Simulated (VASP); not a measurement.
# InP4 (P1) in VASP: further runs

InP4 is run at these levels: PBEsol; tasks: single point.

Program: VASP 6.6.1. These are calculated values, not measurements. Logs are shortened: lines on timing, memory, paths and dates and some standing lists are left out, and cuts for length are marked.

## (1) The cell of the first run

The typed cell holds 15 atoms: a = 7.300 Å, b = 7.300 Å, c = 7.598 Å, α = 61.53°, β = 61.59°, γ = 61.04°.

## (2) Single point, PBEsol

File INCAR:

```
SYSTEM = InP4
PREC = Accurate ; ENCUT = 520
EDIFF = 1E-6 ; ISMEAR = 0
SIGMA = 0.1 ; LREAL = Auto
LASPH = .True. ; NELM = 80
ALGO = Normal ; ISIF = 2
LWAVE = .False. ; LCHARG = .False.
GGA = PS ; NBANDS = 62
ISYM = 0
```

File KPOINTS:

```
Automatic mesh
0
Gamma
  2 2 2
  0.5 0.5 0.5
```

File POSCAR:

```
InP4
1.0
    3.5923718487     -6.3549165584      0.0022529592
    7.2992058775      0.0660847706      0.0061787820
    3.6359801817     -2.0954246851      6.3339201172
In P
3 12
Direct
    0.3718388607      0.3727914586      0.8904902621
    0.6376070953      0.6385046107      0.0778650597
    0.1334310932      0.1335661309      0.5814865350
    0.8783563546      0.8793809065      0.9164558628
    0.3779531004      0.3792719996      0.4028704493
    0.3203867109      0.8856196880      0.9162964072
    0.8166308227      0.3867636274      0.4159464637
    0.8844221318      0.3218838082      0.9159962010
    0.3858816050      0.8172462085      0.4159360029
    0.6395224194      0.6400660050      0.5778814975
    0.1186371939      0.1196989157      0.1016138773
    0.6158394131      0.1674766649      0.5866397567
    0.1184733936      0.6652601848      0.0937212468
    0.1658467809      0.6172365845      0.5859634308
    0.6647875507      0.1189507732      0.0939297676
```

Potentials or basis: VASP PAW PBE potentials, release 64 (In_d, P).

Launch:

```bash
cat potpaw_PBE.64/In_d/POTCAR potpaw_PBE.64/P/POTCAR > POTCAR
mpirun -np 1 vasp_std > vasp.out
```

OUTCAR:

```text
SYSTEM = InP4
   PREC = Accurate
   ENCUT = 520
   EDIFF = 1E-6
   ISMEAR = 0
   LREAL = Auto
   LASPH = .True.
   NELM = 80
   ISIF = 2
   GGA = PS
   ISYM = 0

 ion  position               nearest neighbor table
   1  0.372  0.373  0.890-  13 2.64  15 2.64  11 2.66  12 2.75  14 2.75  10 2.85
   2  0.638  0.639  0.078-   4 2.56   8 2.58   6 2.58   5 2.80   7 2.84   9 2.84
   3  0.133  0.134  0.581-   5 2.59   9 2.60   7 2.60   4 2.78   6 2.85   8 2.86
   4  0.878  0.879  0.916-  15 2.22  13 2.22   2 2.56   3 2.78
   5  0.378  0.379  0.403-  14 2.24  12 2.24   3 2.59   2 2.80
   6  0.320  0.886  0.916-  13 2.22  11 2.23   2 2.58   3 2.85
   7  0.817  0.387  0.416-  12 2.21  10 2.22   3 2.60   2 2.84
   8  0.884  0.322  0.916-  15 2.22  11 2.23   2 2.58   3 2.86
   9  0.386  0.817  0.416-  14 2.21  10 2.22   3 2.60   2 2.84
  10  0.640  0.640  0.578-   7 2.22   9 2.22   1 2.85
  11  0.119  0.120  0.102-   6 2.23   8 2.23   1 2.66
  12  0.616  0.167  0.587-   7 2.21   5 2.24   1 2.75
  13  0.118  0.665  0.094-   6 2.22   4 2.22   1 2.64
  14  0.166  0.617  0.586-   9 2.21   5 2.24   1 2.75
  15  0.665  0.119  0.094-   4 2.22   8 2.22   1 2.64

IMPORTANT INFORMATION: All symmetrisations will be switched off!
NOSYMM: (Re-)initialisation of all symmetry stuff for point group C_1.

----------------------------------------------------------------------------------------

                                     Primitive cell

  volume of cell :     295.1767

  direct lattice vectors                    reciprocal lattice vectors
     3.592371849 -6.354916558  0.002252959     0.001461914 -0.156550731 -0.052630243
     7.299205878  0.066084771  0.006178782     0.136348226  0.077057600 -0.052777907
     3.635980182 -2.095424685  6.333920117    -0.000133529 -0.000019486  0.157950315

  length of vectors
     7.300007194  7.299507642  7.598006353     0.165167222  0.165270142  0.157950373

  position of ions in fractional coordinates (direct lattice)
     0.371838861  0.372791459  0.890490262
     0.637607095  0.638504611  0.077865060
     0.133431093  0.133566131  0.581486535
     0.878356355  0.879380907  0.916455863
     0.377953100  0.379272000  0.402870449
     0.320386711  0.885619688  0.916296407
     0.816630823  0.386763627  0.415946464
     0.884422132  0.321883808  0.915996201
     0.385881605  0.817246209  0.415936003
     0.639522419  0.640066005  0.577881498
     0.118637194  0.119698916  0.101613877
     0.615839413  0.167476665  0.586639757
     0.118473394  0.665260185  0.093721247
     0.165846781  0.617236584  0.585963431
     0.664787551  0.118950773  0.093929768

  ion indices of the primitive-cell ions
   primitive index   ion index
                 1           1
                 2           2
                 3           3
                 4           4
                 5           5
                 6           6
                 7           7
                 8           8
                 9           9
                10          10
                11          11
                12          12
                13          13
                14          14
                15          15

----------------------------------------------------------------------------------------

 KPOINTS: Automatic mesh

Automatic generation of k-mesh.
 Grid dimensions read from file:
 generate k-points for:    2    2    2

 Generating k-lattice:

  Cartesian coordinates                     Fractional coordinates (reciprocal lattice)
     0.000730957 -0.078275366 -0.026315122     0.500000000 -0.000000000 -0.000000000
     0.068174113  0.038528800 -0.026388954    -0.000000000  0.500000000  0.000000000
    -0.000066764 -0.000009743  0.078975157    -0.000000000 -0.000000000  0.500000000

  Length of vectors
     0.082583611  0.082635071  0.078975186

  Shift w.r.t. Gamma in fractional coordinates (k-lattice)
     0.500000000  0.500000000  0.500000000

 Subroutine IBZKPT returns following result:
 ===========================================

 Found      4 irreducible k-points:

 Following reciprocal coordinates:
            Coordinates               Weight
  0.250000  0.250000  0.250000      2.000000
 -0.250000  0.250000  0.250000      2.000000
  0.250000 -0.250000  0.250000      2.000000
 -0.250000 -0.250000  0.250000      2.000000
   k-points           NKPTS =      4   k-points in BZ     NKDIM =      4   number of bands    NBANDS=     62
   number of dos      NEDOS =    301   number of ions     NIONS =     15
   total plane-waves  NPLWV = 174960
   dimension x,y,z NGX =    54 NGY =   54 NGZ =   60
   dimension x,y,z NGXF=   108 NGYF=  108 NGZF=  120
   ions per type =               3  12
   NGX,Y,Z   is equivalent  to a cutoff of  12.30, 12.30, 13.13 a.u.
   NGXF,Y,Z  is equivalent  to a cutoff of  24.60, 24.60, 26.26 a.u.
 SYSTEM =  InP4
   PREC   = accura    normal or accurate (medium, high low for compatibility)
   ISTART =      0    job   : 0-new  1-cont  2-samecut
   ICHARG =      2    charge: 1-file 2-atom 10-const
   ISPIN  =      1    spin polarized calculation?
   LNONCOLLINEAR =      F non collinear calculations
   LSORBIT =      F    spin-orbit coupling
   LASPH  =      T    aspherical Exc in radial PAW
   ENCUT  =  520.0 eV  38.22 Ry    6.18 a.u.  13.57 13.57 14.13*2*pi/ulx,y,z
   NELM   =     80;   NELMIN=  2; NELMDL= -5     # of ELM steps
   EDIFF  = 0.1E-05   stopping-criterion for ELM
   LREAL  =      T    real-space projection
   EDIFFG = 0.1E-04   stopping-criterion for IOM
   NSW    =      0    number of steps for IOM
   IBRION =     -1    ionic relax: 0-MD 1-quasi-New 2-CG
   NFREE  =      0    steps in history (QN), initial steepest desc. (CG)
   ISIF   =      2    stress and relaxation
   ISYM   =      0    0-nonsym 1-usesym 2-fastsym
   POTIM  = 0.5000    time-step for ionic-motion
   TEBEG  =    0.0;   TEEND  =   0.0 temperature during run
   PSTRESS=    0.0 pullay stress
   NELECT =      99.0000    total number of electrons
   NUPDOWN=      -1.0000    fix difference up-down
   EMIN   =  10.00;   EMAX   =-10.00  energy-range for DOS
   EFERMI =   0.00;   METHOD = LEGACY
   ISMEAR =     0;   SIGMA  =   0.10  broadening in eV -4-tet -1-fermi 0-gaus
   EFERMI_NEDOS =   21; number of points for ismear=-14 and -15
   IALGO  =     38    algorithm
   IMIX   =      4    mixing-type and parameters
     AMIX     =   0.40;   BMIX     =  1.00
     AMIX_MAG =   1.60;   BMIX_MAG =  1.00
  volume/ion in A,a.u.               =      19.68       132.80
  Fermi-wavevector in a.u.,A,eV,Ry     =   1.137433  2.149437 17.602595  1.293754
  Thomas-Fermi vector in A             =   2.274138
   LORBIT       =      0    0 simple, 1 ext, 2 COOP (PROOUT), +10 PAW based schemes
   GGA     = PS    functional components
   LHFCALC =     F    Hartree Fock is set to
   AEXX    =    0.0000 exact exchange contribution
   IVDW    =     0    specifies the selected vdW correction
   LEPSILON=     F    determine dielectric tensor
   LRPA    =     F    only Hartree local field effects (RPA)
 non-spin polarized calculation
 Gauss-broadening in eV      SIGMA  =   0.10
  energy-cutoff  :      520.00
  volume of cell :      295.18
 maximum number of plane-waves:      7968
 NGX is ok and might be reduce to    54

 number of electron      99.0000001 magnetization

 Free energy of the ion-electron system (eV)
  ---------------------------------------------------
  ext. energy  EPLUGINS =         0.00000000
  ---------------------------------------------------
  free energy    TOTEN  =       -77.31161269 eV

  energy without entropy =      -77.28283980  energy(sigma->0) =      -77.29722624

 E-fermi :   6.3853     XC(G=0): -10.2690

 val. band max:        6.3819408873   @ k =   0.2500  -0.2500   0.2500
 cond. band min:       6.3876176112   @ k =  -0.2500   0.2500   0.2500
 fundamental gap:      0.0056767239
 Fermi energy:         6.3852895777

 k-point     1 :       0.2500    0.2500    0.2500
  band No.  band energies     occupation
      1      -8.0660      2.00000
      2      -7.9929      2.00000
      3      -7.9753      2.00000
      4      -7.9002      2.00000
      5      -7.8741      2.00000
      6      -7.8342      2.00000
[... 53 lines left out ...]
     60       9.4496      0.00000
     61       9.6239      0.00000

 k-point     2 :      -0.2500    0.2500    0.2500
  band No.  band energies     occupation
      1      -8.0519      2.00000
      2      -8.0054      2.00000
      3      -7.9752      2.00000
      4      -7.9410      2.00000
      5      -7.8695      2.00000
      6      -7.8453      2.00000
[... 53 lines left out ...]
     60      10.0681      0.00000
     61      10.2431      0.00000

 k-point     3 :       0.2500   -0.2500    0.2500
  band No.  band energies     occupation
      1      -8.0515      2.00000
      2      -8.0059      2.00000
      3      -7.9748      2.00000
      4      -7.9410      2.00000
      5      -7.8694      2.00000
      6      -7.8458      2.00000
[... 53 lines left out ...]
     60      10.0717      0.00000
     61      10.2428      0.00000

 k-point     4 :      -0.2500   -0.2500    0.2500
  band No.  band energies     occupation
      1      -8.0307      2.00000
      2      -7.9998      2.00000
      3      -7.9761      2.00000
      4      -7.9060      2.00000
      5      -7.8980      2.00000
      6      -7.8686      2.00000
[... 53 lines left out ...]
     60       9.8290      0.00000
     61      10.0392      0.00000
 [bands above 61 left out]

------------------------ aborting loop because EDIFF is reached ----------------------------------------

  FORCE on cell =-STRESS in cart. coord.  units (eV):
  Direction    XX          YY          ZZ          XY          YZ          ZX
  --------------------------------------------------------------------------------------
  -------------------------------------------------------------------------------------
  Total       -0.0018234     -0.1001186     -0.0463620     -0.0588143      0.0902425     -0.1224496
  in kB       -0.0098970     -0.5434295     -0.2516464     -0.3192359      0.4898234     -0.6646392
  external PRESSURE =      -0.2683243 kB  Pullay stress =       0.0000000 kB

 VOLUME and BASIS-vectors are now :
 -----------------------------------------------------------------------------
  energy-cutoff  :      520.00
  volume of cell :      295.18
      direct lattice vectors                 reciprocal lattice vectors
     3.592371849 -6.354916558  0.002252959     0.001461914 -0.156550731 -0.052630243
     7.299205878  0.066084771  0.006178782     0.136348226  0.077057600 -0.052777907
     3.635980182 -2.095424685  6.333920117    -0.000133529 -0.000019486  0.157950315

 POSITION                                       TOTAL-FORCE (eV/Angst)
 -----------------------------------------------------------------------------------
      7.29467     -4.20432      5.64344         0.025207     -0.017556     -0.003935
      7.23421     -4.17290      0.49857        -0.016184      0.004752      0.038474
      3.56853     -2.05758      3.68422        -0.001142      0.004670     -0.019760
     12.90638     -7.44413      5.81217         0.019530     -0.010698      0.018845
      5.59096     -3.22098      2.55494         0.026838     -0.016841      0.038315
     10.94690     -3.89753      5.80994         0.011148      0.015186      0.019119
      7.26908     -6.03565      2.63880         0.025861      0.006634      0.014255
      8.85721     -7.51856      5.80583        -0.007093     -0.013598      0.021559
      8.86381     -3.26980      2.64042         0.009566     -0.025078      0.017376
      9.07054     -5.23272      3.66565        -0.031433      0.019539     -0.035415
      1.66936     -0.95894      0.64462        -0.027454      0.012745     -0.004324
      5.56778     -5.13180      3.71815         0.004327      0.034108     -0.036711
      5.62224     -0.90531      0.59800        -0.002616      0.016437     -0.013712
      7.23167     -2.24099      3.71563        -0.023300     -0.020849     -0.033269
      3.59794     -4.41363      0.59718        -0.013255     -0.009451     -0.020819
 -----------------------------------------------------------------------------------
    total drift:                                0.021306     -0.011757      0.030654

  FREE ENERGIE OF THE ION-ELECTRON SYSTEM (eV)
  ---------------------------------------------------
  free  energy   TOTEN  =       -77.3116126886 eV

  energy  without entropy=      -77.2828397952  energy(sigma->0) =      -77.29722624
```

Wall time 1.7 min (1 thread of Intel Xeon 6975P-C (Granite Rapids), shared host); peak memory 0.4 GiB.

Results:

- Free energy: -77.3116 eV
- Pressure: 0.0 GPa
- Largest force: 0.051 eV/Å
- Band gap on the k mesh: zero (an odd number of electrons rules out a gap without spin polarisation)

Forces on the atoms (eV/Å):
```
In   0.025 -0.018 -0.004
In  -0.016  0.005  0.038
In  -0.001  0.005 -0.020
P    0.020 -0.011  0.019
P    0.027 -0.017  0.038
P    0.011  0.015  0.019
P    0.026  0.007  0.014
P   -0.007 -0.014  0.022
P    0.010 -0.025  0.017
P   -0.031  0.020 -0.035
P   -0.027  0.013 -0.004
P    0.004  0.034 -0.037
P   -0.003  0.016 -0.014
P   -0.023 -0.021 -0.033
P   -0.013 -0.009 -0.021
```

Caveat: the k points lie up to 0.52 Å⁻¹ apart, too coarse for converged energies and pressures of a metal; the PAW data sets were made with another functional, which shifts forces and pressure a little; spin-orbit coupling is left out, which moves the levels of the heavy elements; an odd number of electrons without spin polarisation forces a metal; a magnetic or distorted state may lie lower.

## (3) Single point, PBEsol

File INCAR:

```
SYSTEM = InP4
PREC     = Accurate       ! precision mode
ENCUT    = 520            ! plane-wave cutoff, eV
EDIFF    = 1E-6           ! SCF threshold, eV
ISMEAR   = 0              ! smearing method
SIGMA    = 0.1            ! smearing width, eV
LREAL    = Auto         
LASPH    = .True.         ! aspherical terms in the spheres
NELM     = 100            ! most SCF steps
ALGO     = Normal         ! electronic algorithm
ISIF     = 2              ! what is computed and relaxed
LWAVE    = .False.        ! write WAVECAR
LCHARG   = .False.        ! write CHGCAR
GGA      = PS             ! functional
NBANDS   = 62             ! bands
ISYM     = 0
```

KPOINTS is that of step 2.

File POSCAR:

```
InP4
1.0
    3.5877253623     -6.3543802777      0.0059326888
    7.2970043754      0.0701790331      0.0009203281
    3.6290556586     -2.1003119099      6.3360519321
In P
3 12
Direct
    0.8735047546      0.8736875098      0.3898832716
    0.6335040819      0.6348924416      0.0814283840
    0.1381227201      0.1385742545      0.5791670365
    0.8795416563      0.8789808491      0.9040613429
    0.3795913414      0.3795821645      0.4168060618
    0.3172288280      0.8870011283      0.9162157413
    0.8223608578      0.3850987784      0.4161772445
    0.8868899071      0.3183103402      0.9157445016
    0.3852216355      0.8219124338      0.4166073749
    0.6205038513      0.6206398750      0.6004246965
    0.1386519316      0.1392768139      0.0796294207
    0.6188415150      0.1660793520      0.5942859272
    0.1185783333      0.6656105983      0.0854135809
    0.1651763302      0.6197975314      0.5939838037
    0.6671791650      0.1179019286      0.0864993181
```

Potentials or basis: VASP PAW PBE potentials, release 64 (In_d, P).

Launch:

```bash
cat potpaw_PBE.64/In_d/POTCAR potpaw_PBE.64/P/POTCAR > POTCAR
mpirun -np 1 vasp_std > vasp.out
```

OUTCAR:

```text
SYSTEM = InP4
   PREC = Accurate
   ENCUT = 520
   EDIFF = 1E-6
   ISMEAR = 0
   LREAL = Auto
   LASPH = .True.
   NELM = 100
   ISIF = 2
   GGA = PS
   ISYM = 0

 ion  position               nearest neighbor table
   1  0.874  0.874  0.390-  14 2.64  12 2.64  10 2.66  15 2.75  13 2.76  11 2.83
   2  0.634  0.635  0.081-   4 2.59   6 2.60   8 2.60   5 2.78   9 2.85   7 2.86
   3  0.138  0.139  0.579-   5 2.57   7 2.58   9 2.58   4 2.80   8 2.83   6 2.84
   4  0.880  0.879  0.904-  13 2.23  15 2.24   2 2.59   3 2.80
   5  0.380  0.380  0.417-  12 2.22  14 2.22   3 2.57   2 2.78
[... 440 lines left out ...]
      direct lattice vectors                 reciprocal lattice vectors
     3.587725362 -6.354380278  0.005932689     0.001512441 -0.156567089 -0.052766053
     7.297004375  0.070179033  0.000920328     0.136309466  0.076912142 -0.052577718
     3.629055659 -2.100311910  6.336051932    -0.000021215  0.000135428  0.157884033

 POSITION                                       TOTAL-FORCE (eV/Angst)
 -----------------------------------------------------------------------------------
     10.92410     -6.30814      2.47631         0.002535     -0.004432      0.007832
      7.20116     -4.15199      0.52028        -0.003919     -0.000938     -0.021016
      3.60855     -2.08439      3.67058        -0.005793      0.007423      0.021261
     12.85037     -7.42607      5.73421         0.012145     -0.000941      0.020265
      5.64429     -3.26085      2.64351         0.007375     -0.000731      0.014174
     10.93558     -3.87788      5.80789         0.009932     -0.001472      0.013964
      7.27080     -6.07267      2.64215         0.020013      0.009019      0.017758
      8.82792     -7.53665      5.80776         0.004886     -0.015731      0.017127
      8.89146     -3.26517      2.64269        -0.002681     -0.025713      0.014261
      8.93398     -5.16044      3.80857        -0.029470      0.017207      0.000373
      1.80273     -1.03852      0.50549         0.002221      0.004615     -0.043542
      5.58881     -5.16888      3.76925         0.004079      0.014007     -0.011836
      5.59236     -0.88618      0.54250         0.018514      0.029153     -0.016449
      7.27087     -2.25365      3.76506        -0.014228     -0.009570     -0.012726
      3.56790     -4.41291      0.55213        -0.025608     -0.021895     -0.021445
 -----------------------------------------------------------------------------------
    total drift:                                0.006663     -0.007137      0.032309

  FREE ENERGIE OF THE ION-ELECTRON SYSTEM (eV)
  ---------------------------------------------------
  free  energy   TOTEN  =       -77.3118052220 eV

  energy  without entropy=      -77.2830341461  energy(sigma->0) =      -77.29741968
```

Wall time 100 s (1 thread of Intel Xeon 6975P-C (Granite Rapids), shared host); peak memory 0.4 GiB.

What came out:

```
Free energy            : -77.3118 eV
Pressure               : 0.0 GPa
Largest force          : 0.044 eV/Å
Band gap on the k mesh : zero (an odd number of electrons rules out a gap without spin polarisation)
```

Forces on the atoms (eV/Å):
```
In   0.003 -0.004  0.008
In  -0.004 -0.001 -0.021
In  -0.006  0.007  0.021
P    0.012 -0.001  0.020
P    0.007 -0.001  0.014
P    0.010 -0.001  0.014
P    0.020  0.009  0.018
P    0.005 -0.016  0.017
P   -0.003 -0.026  0.014
P   -0.029  0.017  0.000
P    0.002  0.005 -0.044
P    0.004  0.014 -0.012
P    0.019  0.029 -0.016
P   -0.014 -0.010 -0.013
P   -0.026 -0.022 -0.021
```

Stress tensor (GPa, compression positive):
```
 0.02 -0.08 -0.06
-0.08 -0.05  0.01
-0.06  0.01  0.02
```

Caveat: the k points lie up to 0.52 Å⁻¹ apart, too coarse for converged energies and pressures of a metal; the PAW data sets were made with another functional, which shifts forces and pressure a little; spin-orbit coupling is left out, which moves the levels of the heavy elements; an odd number of electrons without spin polarisation forces a metal; a magnetic or distorted state may lie lower.

(Continued in part 2 of 2.)

The gap in the log of VASP goes by the Fermi energy; the results here count the filled bands.